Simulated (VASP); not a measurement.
# Sn3Se in VASP: notebook, part 3 of 3

VASP 6.6.1.

## (5) Single point, PBEsol (25.06 Å³/atom)

This run uses another cell than the first one, of 25.06 Å³/atom.

Contents of INCAR:

```
SYSTEM = Sn3Se
PREC = Accurate
ENCUT = 520
EDIFF = 1E-6
ISMEAR = -1
SIGMA = 0.05
LREAL = .FALSE.
LASPH = .TRUE.
NELM = 60
ALGO = Normal
ISIF = 2
LWAVE = .FALSE.
LCHARG = .FALSE.
GGA = PS
NBANDS = 32
```

Contents of KPOINTS:

```
Automatic mesh
0
G
  6 6 6
  0 0 0
```

Contents of POSCAR:

```
Sn3Se
1.0
    4.6450787976      0.0000000000      0.0000000000
    0.0000000000      4.6450787976      0.0000000000
    0.0000000000      0.0000000000      4.6450787976
Sn Se
3 1
Direct
    0.5000000000      0.5000000000      0.0000000000
    0.5000000000      0.0000000000      0.5000000000
    0.0000000000      0.5000000000      0.5000000000
    0.0000000000      0.0000000000      0.0000000000
```

Potentials or basis: VASP PAW PBE potentials, release 64 (Sn_d, Se).

Launch:

```
$ cat potpaw_PBE.64/Sn_d/POTCAR potpaw_PBE.64/Se/POTCAR > POTCAR
$ mpirun -np 1 vasp_std > vasp.out
```

OUTCAR:

```text
SYSTEM = Sn3Se
   PREC = Accurate
   ENCUT = 520
   EDIFF = 1E-6
   ISMEAR = -1
   LREAL = .FALSE.
   LASPH = .TRUE.
   NELM = 60
   ISIF = 2
   GGA = PS

 ion  position               nearest neighbor table
   1  0.500  0.500  0.000-   2 3.28   3 3.28   2 3.28   3 3.28   2 3.28   2 3.28   3 3.28   3 3.28

   2  0.500  0.000  0.500-   1 3.28   3 3.28   1 3.28   1 3.28   3 3.28   1 3.28   3 3.28   3 3.28

   3  0.000  0.500  0.500-   1 3.28   2 3.28   1 3.28   2 3.28   1 3.28   2 3.28   1 3.28   2 3.28

   4  0.000  0.000  0.000-

  LATTYP: Found a simple cubic cell.
 ALAT       =     4.6450787976

  Lattice vectors:

 A1 = (   4.6450787976,   0.0000000000,   0.0000000000)
 A2 = (   0.0000000000,   4.6450787976,   0.0000000000)
 A3 = (   0.0000000000,   0.0000000000,   4.6450787976)

Analysis of symmetry for initial positions (statically):
=====================================================================
 Subroutine PRICEL returns:
 Original cell was already a primitive cell.

 Routine SETGRP: Setting up the symmetry group for a
 simple cubic supercell.

 Subroutine GETGRP returns: Found 48 space group operations
 (whereof 48 operations were pure point group operations)
 out of a pool of 48 trial point group operations.

The static configuration has the point symmetry O_h .

Analysis of symmetry for dynamics (positions and initial velocities):
=====================================================================
 Subroutine PRICEL returns:
 Original cell was already a primitive cell.

 Routine SETGRP: Setting up the symmetry group for a
 simple cubic supercell.

 Subroutine GETGRP returns: Found 48 space group operations
 (whereof 48 operations were pure point group operations)
 out of a pool of 48 trial point group operations.

The dynamic configuration has the point symmetry O_h .

 Subroutine INISYM returns: Found 48 space group operations
 (whereof 48 operations are pure point group operations),
 and found     1 'primitive' translations

----------------------------------------------------------------------------------------

                                     Primitive cell

  volume of cell :     100.2257

  direct lattice vectors                    reciprocal lattice vectors
     4.645078798  0.000000000  0.000000000     0.215281601  0.000000000  0.000000000
     0.000000000  4.645078798  0.000000000     0.000000000  0.215281601  0.000000000
     0.000000000  0.000000000  4.645078798     0.000000000  0.000000000  0.215281601

  length of vectors
     4.645078798  4.645078798  4.645078798     0.215281601  0.215281601  0.215281601

  position of ions in fractional coordinates (direct lattice)
     0.500000000  0.500000000  0.000000000
     0.500000000  0.000000000  0.500000000
     0.000000000  0.500000000  0.500000000
     0.000000000  0.000000000  0.000000000

  ion indices of the primitive-cell ions
   primitive index   ion index
                 1           1
                 2           2
                 3           3
                 4           4

----------------------------------------------------------------------------------------

 KPOINTS: Automatic mesh

Automatic generation of k-mesh.
 Grid dimensions read from file:
 generate k-points for:    6    6    6

 Generating k-lattice:

  Cartesian coordinates                     Fractional coordinates (reciprocal lattice)
     0.035880267  0.000000000  0.000000000     0.166666667  0.000000000  0.000000000
     0.000000000  0.035880267  0.000000000     0.000000000  0.166666667  0.000000000
     0.000000000  0.000000000  0.035880267     0.000000000  0.000000000  0.166666667

  Length of vectors
     0.035880267  0.035880267  0.035880267

  Shift w.r.t. Gamma in fractional coordinates (k-lattice)
     0.000000000  0.000000000  0.000000000

 Subroutine IBZKPT returns following result:
 ===========================================

 Found     20 irreducible k-points:

 Following reciprocal coordinates:
            Coordinates               Weight
  0.000000  0.000000  0.000000      1.000000
  0.166667  0.000000  0.000000      6.000000
  0.333333  0.000000  0.000000      6.000000
  0.500000  0.000000  0.000000      3.000000
  0.166667  0.166667  0.000000     12.000000
  0.333333  0.166667  0.000000     24.000000
[... 12 lines left out ...]
  0.500000  0.500000  0.333333      6.000000
  0.500000  0.500000  0.500000      1.000000
   k-points           NKPTS =     20   k-points in BZ     NKDIM =     20   number of bands    NBANDS=     32
   number of dos      NEDOS =    301   number of ions     NIONS =      4
   total plane-waves  NPLWV =  46656
   dimension x,y,z NGX =    36 NGY =   36 NGZ =   36
   dimension x,y,z NGXF=    72 NGYF=   72 NGZF=   72
   ions per type =               3   1
   NGX,Y,Z   is equivalent  to a cutoff of  12.88, 12.88, 12.88 a.u.
   NGXF,Y,Z  is equivalent  to a cutoff of  25.77, 25.77, 25.77 a.u.
 SYSTEM =  Sn3Se
   PREC   = accura    normal or accurate (medium, high low for compatibility)
   ISTART =      0    job   : 0-new  1-cont  2-samecut
   ICHARG =      2    charge: 1-file 2-atom 10-const
   ISPIN  =      1    spin polarized calculation?
   LNONCOLLINEAR =      F non collinear calculations
   LSORBIT =      F    spin-orbit coupling
   LASPH  =      T    aspherical Exc in radial PAW
   ENCUT  =  520.0 eV  38.22 Ry    6.18 a.u.   8.64  8.64  8.64*2*pi/ulx,y,z
   NELM   =     60;   NELMIN=  2; NELMDL= -5     # of ELM steps
   EDIFF  = 0.1E-05   stopping-criterion for ELM
   LREAL  =      F    real-space projection
   EDIFFG = 0.1E-04   stopping-criterion for IOM
   NSW    =      0    number of steps for IOM
   IBRION =     -1    ionic relax: 0-MD 1-quasi-New 2-CG
   NFREE  =      0    steps in history (QN), initial steepest desc. (CG)
   ISIF   =      2    stress and relaxation
   ISYM   =      2    0-nonsym 1-usesym 2-fastsym
   POTIM  = 0.5000    time-step for ionic-motion
   TEBEG  =    0.0;   TEEND  =   0.0 temperature during run
   PSTRESS=    0.0 pullay stress
   NELECT =      48.0000    total number of electrons
   NUPDOWN=      -1.0000    fix difference up-down
   EMIN   =  10.00;   EMAX   =-10.00  energy-range for DOS
   EFERMI =   0.00;   METHOD = LEGACY
   ISMEAR =    -1;   SIGMA  =   0.05  broadening in eV -4-tet -1-fermi 0-gaus
   EFERMI_NEDOS =   21; number of points for ismear=-14 and -15
   IALGO  =     38    algorithm
   IMIX   =      4    mixing-type and parameters
     AMIX     =   0.40;   BMIX     =  1.00
     AMIX_MAG =   1.60;   BMIX_MAG =  1.00
  volume/ion in A,a.u.               =      25.06       169.09
  Fermi-wavevector in a.u.,A,eV,Ry     =   1.280842  2.420440 22.321116  1.640556
  Thomas-Fermi vector in A             =   2.413246
   LORBIT       =      0    0 simple, 1 ext, 2 COOP (PROOUT), +10 PAW based schemes
   GGA     = PS    functional components
   LHFCALC =     F    Hartree Fock is set to
   AEXX    =    0.0000 exact exchange contribution
   IVDW    =     0    specifies the selected vdW correction
   LEPSILON=     F    determine dielectric tensor
   LRPA    =     F    only Hartree local field effects (RPA)
 non-spin polarized calculation
  energy-cutoff  :      520.00
  volume of cell :      100.23
 maximum number of plane-waves:      2730
 NGX is ok and might be reduce to    36
   NGX = 17   NGY = 17   NGZ = 17

 number of electron      47.9999970 magnetization

 Free energy of the ion-electron system (eV)
  ---------------------------------------------------
  ext. energy  EPLUGINS =         0.00000000
  ---------------------------------------------------
  free energy    TOTEN  =       -16.57858398 eV

  energy without entropy =      -16.55705026  energy(sigma->0) =      -16.56781712

 E-fermi :   7.7923     XC(G=0): -10.6042

 val. band max:        7.7874831799   @ k =   0.1667   0.1667   0.1667
 cond. band min:       7.8145099693   @ k =   0.5000   0.5000   0.0000
 fundamental gap:      0.0270267894
 Fermi energy:         7.7922800183

 k-point     1 :       0.0000    0.0000    0.0000
  band No.  band energies     occupation
      1     -13.8955      2.00000
      2     -13.8955      2.00000
      3     -13.8955      2.00000
      4     -13.8549      2.00000
      5     -13.8549      2.00000
      6     -13.8419      2.00000
[... 689 lines left out ...]
     31      14.3306      0.00000
     32      15.0667      0.00000

------------------------ aborting loop because EDIFF is reached ----------------------------------------

  FORCE on cell =-STRESS in cart. coord.  units (eV):
  Direction    XX          YY          ZZ          XY          YZ          ZX
  --------------------------------------------------------------------------------------
  -------------------------------------------------------------------------------------
  Total        0.2474967      0.2474967      0.2474967      0.0000000      0.0000000      0.0000000
  in kB        3.9564045      3.9564045      3.9564045      0.0000000      0.0000000      0.0000000
  external PRESSURE =       3.9564045 kB  Pullay stress =       0.0000000 kB

 VOLUME and BASIS-vectors are now :
 -----------------------------------------------------------------------------
  energy-cutoff  :      520.00
  volume of cell :      100.23
      direct lattice vectors                 reciprocal lattice vectors
     4.645078798  0.000000000  0.000000000     0.215281601  0.000000000  0.000000000
     0.000000000  4.645078798  0.000000000     0.000000000  0.215281601  0.000000000
     0.000000000  0.000000000  4.645078798     0.000000000  0.000000000  0.215281601

 POSITION                                       TOTAL-FORCE (eV/Angst)
 -----------------------------------------------------------------------------------
      2.32254      2.32254      0.00000         0.000000      0.000000      0.000000
      2.32254      0.00000      2.32254         0.000000      0.000000      0.000000
      0.00000      2.32254      2.32254         0.000000      0.000000      0.000000
      0.00000      0.00000      0.00000         0.000000      0.000000      0.000000
 -----------------------------------------------------------------------------------
    total drift:                                0.000000      0.000000      0.000000

  FREE ENERGIE OF THE ION-ELECTRON SYSTEM (eV)
  ---------------------------------------------------
  free  energy   TOTEN  =       -16.5785839756 eV

  energy  without entropy=      -16.5570502643  energy(sigma->0) =      -16.56781712
```

stdout:

```text
POSCAR found type information on POSCAR SnSe
 POSCAR found :  2 types and       4 ions
 scaLAPACK will be used
 -----------------------------------------------------------------------------
|                                                                             |
|                                                                             |
|     You enforced a specific xc type in the INCAR file but a different       |
|     I HOPE YOU KNOW WHAT YOU ARE DOING!                                     |
|                                                                             |
 -----------------------------------------------------------------------------

 LDA part: xc-table for (Slater+PW92), standard interpolation
 POSCAR, INCAR and KPOINTS ok, starting setup
 FFT: planning ... GRIDC
 FFT: planning ... GRID_SOFT
 FFT: planning ... GRID
 WAVECAR not read
 entering main loop
```

It took 80 s on 1 thread of Intel Xeon 8259CL, shared host; peak memory 0.23 GiB.

Results:

* Free energy: -16.5786 eV
* Pressure: 0.4 GPa
* Band gap on the k mesh: zero (bands 24 and 25 overlap by 2.51 eV)

Levels at points of the mesh, in eV from the Fermi level:
```tsv
k point	band 22	band 23	band 24	band 25	band 26	band 27
(0.00, 0.00, 0.00)	-4.60	-0.02	-0.02	-0.02	2.40	2.40
(0.50, 0.00, 0.00)	-1.97	-1.92	-1.92	-0.27	2.13	2.35
(0.50, 0.50, 0.00)	-1.99	-1.99	-0.55	0.02	0.02	0.09
(0.50, 0.50, 0.50)	-5.60	-5.01	2.19	2.19	2.19	6.28
```

Caveat: the PAW data sets were made with another functional, which shifts forces and pressure a little; spin-orbit coupling is left out, which moves the levels of the heavy elements.

## (6) The runs side by side

```tsv
level	cell	k mesh	grid for exact exchange (PRECFOCK)	share of exact exchange	gap on the mesh (eV)	pressure (GPa)
PBE-based global hybrid with 35 % exact exchange	a = 4.742 Å, 4 atoms, atomic positions A	3 × 3 × 3	Normal	0.35	none	-2.7
PBE	a = 4.742 Å, 4 atoms, atomic positions A	3 × 3 × 3	-	-	none	0.1
PBEsol	a = 4.742 Å, 4 atoms, atomic positions B	6 × 6 × 6	-	-	none	-2.6
PBEsol	a = 4.645 Å, 4 atoms, atomic positions A	6 × 6 × 6	-	-	none	0.4
```

Alike in all rows: task single point; potentials or basis VASP PAW PBE potentials, release 64 (Sn_d, Se); no spin polarisation; cutoff (eV) 520; smearing fermi-dirac 0.05 eV.

Caveats: some runs use coarse meshes; spin-orbit coupling is left out, which moves the levels of the heavy elements; the PAW data sets were made with another functional, which shifts forces and pressure a little (at least some runs); semilocal functionals underestimate gaps, so a narrow gap can read as zero (at least some runs).

Absolute energies hang on the potentials; compare differences alone.
